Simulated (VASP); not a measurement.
# Pt4C in VASP: further runs

Runs on Pt4C. Level: PBEsol. Tasks: single point.

Program: VASP 6.6.1. These are calculated values, not measurements. Logs are shortened: lines on timing, memory, paths and dates and some standing lists are left out, and cuts for length are marked.

### Step 1. The cell of the first run

The cell holds a slab with vacuum, 5 atoms: a = 2.770 Å, b = 3.918 Å, c = 21.097 Å, α = 90.00°, β = 90.00°, γ = 90.00°.

### Step 2. Single point, PBEsol, collinear spin

The input, INCAR:

```
SYSTEM = Pt4C
PREC = Accurate
ENCUT = 520
EDIFF = 1E-6
ISMEAR = 0
SIGMA = 0.1
LREAL = .False.
LASPH = .True.
NELM = 200
ALGO = Normal
ISIF = 2
LWAVE = .False.
LCHARG = .False.
ISPIN = 2
MAGMOM = 0 0 0 0 2
LORBIT = 11
LMAXMIX = 4
LDIPOL = .True.
IDIPOL = 3
DIPOL = 0.5 0.5 0.344
GGA = PS
NBANDS = 34
GGA_COMPAT = .False.
NELMDL = -8
```

The input, KPOINTS:

```
Automatic mesh
0
Gamma
  10 7 1
  0 0 0
```

The input, POSCAR:

```
Pt4C
1.0
    2.7704032196      0.0000000000      0.0000000000
    0.0000000000      3.9179418064      0.0000000000
    0.0000000000      0.0000000000     21.0969749094
Pt C
4 1
Direct
    0.5000000000      0.5000000000      0.1896006426
    0.0000000000      0.0000000000      0.2552594214
    0.5000000000      0.5000000000      0.3256256435
    0.0000000000      0.0000000000      0.3837979115
    0.0000000000      0.5000000000      0.5672365332
```

Potentials or basis: VASP PAW PBE potentials, release 64 (Pt, C).

Launch:

```
cat potpaw_PBE.64/Pt/POTCAR potpaw_PBE.64/C/POTCAR > POTCAR
mpirun -np 1 vasp_std > vasp.out
```

OUTCAR:

```text
SYSTEM = Pt4C
   PREC = Accurate
   ENCUT = 520
   EDIFF = 1E-6
   ISMEAR = 0
   LREAL = .False.
   LASPH = .True.
   NELM = 200
   ISIF = 2
   ISPIN = 2
   LORBIT = 11
   GGA = PS
   NELMDL = -8

 ion  position               nearest neighbor table
   1  0.500  0.500  0.190-   2 2.77   2 2.77   2 2.77   2 2.77   3 2.87
   2  0.000  0.000  0.255-   4 2.71   1 2.77   1 2.77   1 2.77   1 2.77   3 2.82   3 2.82   3 2.82
                             3 2.82
   3  0.500  0.500  0.326-   4 2.69   4 2.69   4 2.69   4 2.69   2 2.82   2 2.82   2 2.82   2 2.82
                             1 2.87
   4  0.000  0.000  0.384-   3 2.69   3 2.69   3 2.69   3 2.69   2 2.71
   5  0.000  0.500  0.567-

  LATTYP: Found a simple orthorhombic cell.
 ALAT       =     2.7704032196
 B/A-ratio  =     1.4142135624
 C/A-ratio  =     7.6151279208

  Lattice vectors:

 A1 = (   2.7704032196,   0.0000000000,   0.0000000000)
 A2 = (   0.0000000000,   3.9179418064,   0.0000000000)
 A3 = (   0.0000000000,   0.0000000000,  21.0969749094)

Analysis of symmetry for initial positions (statically):
=====================================================================
 Subroutine PRICEL returns:
 Original cell was already a primitive cell.

 Routine SETGRP: Setting up the symmetry group for a
 simple orthorhombic supercell.

 Subroutine GETGRP returns: Found  4 space group operations
 (whereof  4 operations were pure point group operations)
 out of a pool of  8 trial point group operations.

The static configuration has the point symmetry C_2v.

Analysis of symmetry for dynamics (positions and initial velocities):
=====================================================================
 Subroutine PRICEL returns:
 Original cell was already a primitive cell.

 Routine SETGRP: Setting up the symmetry group for a
 simple orthorhombic supercell.

 Subroutine GETGRP returns: Found  4 space group operations
 (whereof  4 operations were pure point group operations)
 out of a pool of  8 trial point group operations.

The dynamic configuration has the point symmetry C_2v.

Analysis of structural, dynamic, and magnetic symmetry:
=====================================================================
 Subroutine PRICEL returns:
 Original cell was already a primitive cell.

 Routine SETGRP: Setting up the symmetry group for a
 simple orthorhombic supercell.

 Subroutine GETGRP returns: Found  4 space group operations
 (whereof  4 operations were pure point group operations)
 out of a pool of  8 trial point group operations.

The overall configuration has the point symmetry C_2v.

 Subroutine INISYM returns: Found  4 space group operations
 (whereof  4 operations are pure point group operations),
 and found     1 'primitive' translations

----------------------------------------------------------------------------------------

                                     Primitive cell

  volume of cell :     228.9924

  direct lattice vectors                    reciprocal lattice vectors
     2.770403220  0.000000000  0.000000000     0.360958287  0.000000000  0.000000000
     0.000000000  3.917941806  0.000000000     0.000000000  0.255236052  0.000000000
     0.000000000  0.000000000 21.096974909     0.000000000  0.000000000  0.047400161

  length of vectors
     2.770403220  3.917941806 21.096974909     0.360958287  0.255236052  0.047400161

  position of ions in fractional coordinates (direct lattice)
     0.500000000  0.500000000  0.189600643
     0.000000000  0.000000000  0.255259421
     0.500000000  0.500000000  0.325625643
     0.000000000  0.000000000  0.383797911
     0.000000000  0.500000000  0.567236533

  ion indices of the primitive-cell ions
   primitive index   ion index
                 1           1
                 2           2
                 3           3
                 4           4
                 5           5

----------------------------------------------------------------------------------------

 KPOINTS: Automatic mesh

[... 47 lines left out ...]
  0.500000  0.428571  0.000000      2.000000
   k-points           NKPTS =     24   k-points in BZ     NKDIM =     24   number of bands    NBANDS=     34
   number of dos      NEDOS =    301   number of ions     NIONS =      5
   total plane-waves  NPLWV = 115200
   dimension x,y,z NGX =    24 NGY =   30 NGZ =  160
   dimension x,y,z NGXF=    48 NGYF=   60 NGZF=  320
   ions per type =               4   1
   NGX,Y,Z   is equivalent  to a cutoff of  14.40, 12.73, 12.61 a.u.
   NGXF,Y,Z  is equivalent  to a cutoff of  28.80, 25.46, 25.22 a.u.
 SYSTEM =  Pt4C
   PREC   = accura    normal or accurate (medium, high low for compatibility)
   ISTART =      0    job   : 0-new  1-cont  2-samecut
   ICHARG =      2    charge: 1-file 2-atom 10-const
   ISPIN  =      2    spin polarized calculation?
   LNONCOLLINEAR =      F non collinear calculations
   LSORBIT =      F    spin-orbit coupling
   LASPH  =      T    aspherical Exc in radial PAW
   ENCUT  =  520.0 eV  38.22 Ry    6.18 a.u.   5.15  7.28 39.23*2*pi/ulx,y,z
   NELM   =    200;   NELMIN=  2; NELMDL= -8     # of ELM steps
   EDIFF  = 0.1E-05   stopping-criterion for ELM
   LREAL  =      F    real-space projection
   EDIFFG = 0.1E-04   stopping-criterion for IOM
   NSW    =      0    number of steps for IOM
   IBRION =     -1    ionic relax: 0-MD 1-quasi-New 2-CG
   NFREE  =      0    steps in history (QN), initial steepest desc. (CG)
   ISIF   =      2    stress and relaxation
   ISYM   =      2    0-nonsym 1-usesym 2-fastsym
   POTIM  = 0.5000    time-step for ionic-motion
   TEBEG  =    0.0;   TEEND  =   0.0 temperature during run
   PSTRESS=    0.0 pullay stress
   NELECT =      44.0000    total number of electrons
   NUPDOWN=      -1.0000    fix difference up-down
   EMIN   =  10.00;   EMAX   =-10.00  energy-range for DOS
   EFERMI =   0.00;   METHOD = LEGACY
   ISMEAR =     0;   SIGMA  =   0.10  broadening in eV -4-tet -1-fermi 0-gaus
   EFERMI_NEDOS =   21; number of points for ismear=-14 and -15
   IALGO  =     38    algorithm
   IMIX   =      4    mixing-type and parameters
     AMIX     =   0.40;   BMIX     =  1.00
     AMIX_MAG =   1.60;   BMIX_MAG =  1.00
  volume/ion in A,a.u.               =      45.80       309.06
  Fermi-wavevector in a.u.,A,eV,Ry     =   0.944681  1.785189 12.142150  0.892423
  Thomas-Fermi vector in A             =   2.072510
   LORBIT       =     11    0 simple, 1 ext, 2 COOP (PROOUT), +10 PAW based schemes
   GGA     = PS    functional components
   LHFCALC =     F    Hartree Fock is set to
   AEXX    =    0.0000 exact exchange contribution
   IVDW    =     0    specifies the selected vdW correction
   LEPSILON=     F    determine dielectric tensor
   LRPA    =     F    only Hartree local field effects (RPA)
 spin polarized calculation
 Gauss-broadening in eV      SIGMA  =   0.10
  energy-cutoff  :      520.00
  volume of cell :      228.99
 maximum number of plane-waves:      6232
 NGX is ok and might be reduce to    24

 dipolmoment           0.000000      0.000000     -0.044563 electrons x Angstroem

 number of electron      43.9999999 magnetization       1.7717055

 dipolmoment           0.000000      0.000000      0.025077 electrons x Angstroem

 Free energy of the ion-electron system (eV)
  ---------------------------------------------------
  ext. energy  EPLUGINS =         0.00000000
  ---------------------------------------------------
  free energy    TOTEN  =       -26.76396262 eV

  energy without entropy =      -26.71559863  energy(sigma->0) =      -26.73978062

 E-fermi :  -0.9789     XC(G=0):  -5.4050

 val. band max:       -0.9795065849   @ k =   0.1000   0.0000   0.0000
 cond. band min:      -0.9772375225   @ k =   0.5000   0.4286   0.0000
 fundamental gap:      0.0022690624
 Fermi energy:        -0.9788832775

 spin component 1

 k-point     1 :       0.0000    0.0000    0.0000
  band No.  band energies     occupation
      1     -10.5794      1.00000
      2      -9.8476      1.00000
      3      -7.3987      1.00000
      4      -7.3113      1.00000
      5      -6.2109      1.00000
      6      -6.0905      1.00000
[... 877 lines left out ...]
     33       7.9362      0.00000
     34       8.1475      0.00000
 Fermi energy:        -0.9788832775

 spin component 2

 k-point     1 :       0.0000    0.0000    0.0000
  band No.  band energies     occupation
      1      -9.8516      1.00000
      2      -8.1498      1.00000
      3      -7.4039      1.00000
      4      -7.3209      1.00000
      5      -6.2240      1.00000
      6      -6.1089      1.00000
[... 877 lines left out ...]
     33       7.9677      0.00000
     34       8.1762      0.00000

------------------------ aborting loop because EDIFF is reached ----------------------------------------

 vacuum level on the upper side and lower side of the slab       (xc-potential included)         0.203        -0.204

  FORCE on cell =-STRESS in cart. coord.  units (eV):
  Direction    XX          YY          ZZ          XY          YZ          ZX
  --------------------------------------------------------------------------------------
  -------------------------------------------------------------------------------------
  Total      -10.8722140     -6.3361552     -2.1004793      0.0000000      0.0000000      0.0000000
  in kB      -76.0689504    -44.3317872    -14.6962943      0.0000000      0.0000000      0.0000000
  external PRESSURE =     -45.0323439 kB  Pullay stress =       0.0000000 kB

 VOLUME and BASIS-vectors are now :
 -----------------------------------------------------------------------------
  energy-cutoff  :      520.00
  volume of cell :      228.99
      direct lattice vectors                 reciprocal lattice vectors
     2.770403220  0.000000000  0.000000000     0.360958287  0.000000000  0.000000000
     0.000000000  3.917941806  0.000000000     0.000000000  0.255236052  0.000000000
     0.000000000  0.000000000 21.096974909     0.000000000  0.000000000  0.047400161

 POSITION                                       TOTAL-FORCE (eV/Angst)
 -----------------------------------------------------------------------------------
      1.38520      1.95897      4.00000         0.000000      0.000000      1.030755
      0.00000      0.00000      5.38520         0.000000      0.000000     -0.968792
      1.38520      1.95897      6.86972         0.000000      0.000000     -0.016994
      0.00000      0.00000      8.09697         0.000000      0.000000      0.077542
      0.00000      1.95897     11.96697         0.000000      0.000000     -0.122511
 -----------------------------------------------------------------------------------
    total drift:                                0.000000     -0.000000      0.000075

  FREE ENERGIE OF THE ION-ELECTRON SYSTEM (eV)
  ---------------------------------------------------
  free  energy   TOTEN  =       -26.7639626157 eV

  energy  without entropy=      -26.7155986272  energy(sigma->0) =      -26.73978062

 vacuum level on the upper side and lower side of the slab         5.038         4.713

 total charge

# of ion       s       p       d       tot
------------------------------------------
    1        0.599   0.345   8.055   8.999
    2        0.621   0.561   7.972   9.154
    3        0.636   0.579   7.984   9.198
    4        0.626   0.404   8.067   9.096
    5        1.042   0.920   0.000   1.962
--------------------------------------------------
tot          3.524   2.808  32.078  38.410

 magnetization (x)

# of ion       s       p       d       tot
------------------------------------------
    1        0.002   0.001  -0.016  -0.013
    2        0.000   0.001  -0.029  -0.028
    3        0.001   0.000  -0.010  -0.009
    4       -0.003  -0.001  -0.046  -0.051
    5        0.036   0.860   0.000   0.896
--------------------------------------------------
tot          0.035   0.861  -0.101   0.795
```

Wall time 16 min (1 thread of Intel Xeon Platinum 8259CL at 2.50GHz (Skylake/Cascade Lake), shared host); peak memory 0.58 GiB.

What came out:

```
Free energy                                           : -26.7640 eV
Largest force                                         : 1.031 eV/Å
Net moment                                            : 1.77 μB per cell
Site moments                                          : Pt -0.01, -0.03, -0.05 (each value once); C +0.90 μB
Valence electrons inside the program's atomic spheres : Pt 9.00, 9.15, 9.20, 9.10; C 1.96
```

Forces on the atoms (eV/Å):
```
Pt   0.000  0.000  1.031
Pt   0.000  0.000 -0.969
Pt   0.000  0.000 -0.017
Pt   0.000  0.000  0.078
C    0.000  0.000 -0.123
```

Caveat: the PAW data sets were made with another functional, which shifts forces and pressure a little; spin-orbit coupling is left out, which moves the levels of the heavy elements.

### Step 3. Single point, PBEsol, collinear spin

The input, INCAR:

```
SYSTEM = Pt4C
ALGO     = Normal         ! electronic algorithm
DIPOL    = 0.5 0.5 0.329
EDIFF    = 1E-6           ! SCF threshold, eV
ENCUT    = 520            ! plane-wave cutoff, eV
GGA      = PS             ! functional
GGA_COMPAT= .False.      
IDIPOL   = 3            
ISIF     = 2              ! what is computed and relaxed
ISMEAR   = 0              ! smearing method
ISPIN    = 2              ! spin polarisation
LASPH    = .True.         ! aspherical terms in the spheres
LCHARG   = .True.         ! write CHGCAR
LDIPOL   = .True.       
LELF     = .True.         ! ELF
LMAXMIX  = 4              ! l up to which the mixer works
LORBIT   = 11             ! projections on sites
LREAL    = .False.        ! projectors in reciprocal space
LVACPOTAV= .True.       
LVHAR    = .True.       
LWAVE    = .False.        ! write WAVECAR
MAGMOM   = 0 0 0 0 2      ! initial moments
NBANDS   = 34             ! bands
NELM     = 200            ! most SCF steps
NELMDL   = -8           
PREC     = Accurate       ! precision mode
SIGMA    = 0.1            ! smearing width, eV
```

The input, KPOINTS:

```
k-points
0
Gamma
  10 7 1
  0 0 0
```

POSCAR, as its differences from that of step 2:

```diff
@@ -12,2 +12,2 @@
     0.0000000000      0.0000000000      0.3837979115
-    0.0000000000      0.5000000000      0.5672365332
+    0.0000000000      0.0000000000      0.4913962762
```

Potentials or basis: VASP PAW PBE potentials, release 64 (Pt, C).

Launch:

```
cat potpaw_PBE.64/Pt/POTCAR potpaw_PBE.64/C/POTCAR > POTCAR
mpirun -np 1 vasp_std > vasp.out
```

Run time: 43 min. Hardware: 1 thread of Oxide Virtual Turin-like, shared host; peak memory 0.55 GiB.

Results (log left out):

```yaml
Free_energy: -29.5222 eV
Largest_force: 4.429 eV/Å
Band_gap_on_the_k_mesh: zero (filled and empty bands overlap)
Net_moment: 0.00 μB per cell
Valence_electrons_inside_the_program's_atomic_spheres: Pt 9.00, 9.18, 9.22, 9.14; C 1.95
```

Forces on the atoms (eV/Å):
```
Pt   0.000  0.000  0.930
Pt   0.000  0.000 -0.836
Pt   0.000  0.000 -0.120
Pt   0.000  0.000  4.429
C    0.000  0.000 -4.404
```

Levels at points of the mesh, in eV from the Fermi level:
Spin up:
```
           k point  band 18  band 19  band 20  band 21  band 22  band 23  band 24  band 25  band 26  band 27
(0.00, 0.00, 0.00)    -1.16    -1.09    -0.92    -0.37    -0.24    -0.15     0.37     0.54     2.79     2.93
(0.50, 0.00, 0.00)    -0.52    -0.29    -0.15    -0.06     0.25     1.46     1.47     2.09     2.29     2.42
```
Spin down:
```tsv
k point	band 18	band 19	band 20	band 21	band 22	band 23	band 24	band 25	band 26	band 27
(0.00, 0.00, 0.00)	-1.16	-1.09	-0.92	-0.37	-0.24	-0.15	0.37	0.54	2.79	2.93
(0.50, 0.00, 0.00)	-0.52	-0.29	-0.15	-0.06	0.25	1.46	1.47	2.09	2.29	2.42
```

Caveat: the PAW data sets were made with another functional, which shifts forces and pressure a little; spin-orbit coupling is left out, which moves the levels of the heavy elements.

### Step 4. Single point, PBEsol, collinear spin

The input, INCAR:

```
SYSTEM = Pt4C
PREC = Accurate
ENCUT = 520
EDIFF = 1E-6
ISMEAR = 0
SIGMA = 0.1
LREAL = .FALSE.
LASPH = .TRUE.
NELM = 200
ALGO = Normal
ISIF = 2
LWAVE = .FALSE.
LCHARG = .FALSE.
ISPIN = 2
MAGMOM = 0 0 0 0 2
LORBIT = 11
LMAXMIX = 4
LDIPOL = .TRUE.
IDIPOL = 3
DIPOL = 0.5 0.5 0.320
GGA = PS
NBANDS = 34
GGA_COMPAT = .FALSE.
NELMDL = -8
```

The input, KPOINTS:

```
regular mesh
0
G
  10 7 1
  0 0 0
```

POSCAR, as its differences from that of step 3:

```diff
@@ -12,2 +12,2 @@
     0.0000000000      0.0000000000      0.3837979115
-    0.0000000000      0.0000000000      0.4913962762
+    0.0000000000      0.5000000000      0.4463661236
```

Launch:

```
cat potpaw_PBE.64/Pt/POTCAR potpaw_PBE.64/C/POTCAR > POTCAR
mpirun -np 1 vasp_std > vasp.out
```

It took 27 min on 1 thread of AMD EPYC 9755, shared host; peak memory 0.52 GiB.

The run converged. Its results:

```yaml
Free_energy: -30.5575 eV
Largest_force: 3.495 eV/Å
Band_gap_on_the_k_mesh: zero (filled and empty bands overlap)
Net_moment: 0.00 μB per cell
Valence_electrons_inside_the_program's_atomic_spheres: Pt 9.00, 9.17, 9.24, 9.20; C 1.97
```

Forces in eV/Å, atoms in the order of the input:
```
Pt   0.000  0.000  1.049
Pt   0.000  0.000 -0.976
Pt   0.000  0.000 -0.530
Pt   0.000  0.000  3.495
C    0.000  0.000 -3.038
```

Levels at points of the mesh, in eV from the Fermi level:
Spin up:
```tsv
k point	band 19	band 20	band 21	band 22	band 23	band 24	band 25	band 26
(0.00, 0.00, 0.00)	-1.11	-0.54	-0.44	-0.25	0.34	0.73	1.12	2.60
(0.50, 0.00, 0.00)	-0.41	-0.19	0.15	0.21	1.71	2.25	2.35	2.48
```
Spin down:
```tsv
k point	band 18	band 19	band 20	band 21	band 22	band 23	band 24	band 25	band 26	band 27
(0.00, 0.00, 0.00)	-1.38	-1.11	-0.54	-0.44	-0.25	0.34	0.73	1.12	2.60	2.82
(0.50, 0.00, 0.00)	-0.43	-0.41	-0.19	0.15	0.21	1.71	2.25	2.35	2.48	2.60
```

Caveat: the PAW data sets were made with another functional, which shifts forces and pressure a little; spin-orbit coupling is left out, which moves the levels of the heavy elements.

(Part 1 of 2 ends here.)

The gap in the log of VASP goes by the Fermi energy; the results here count the filled bands.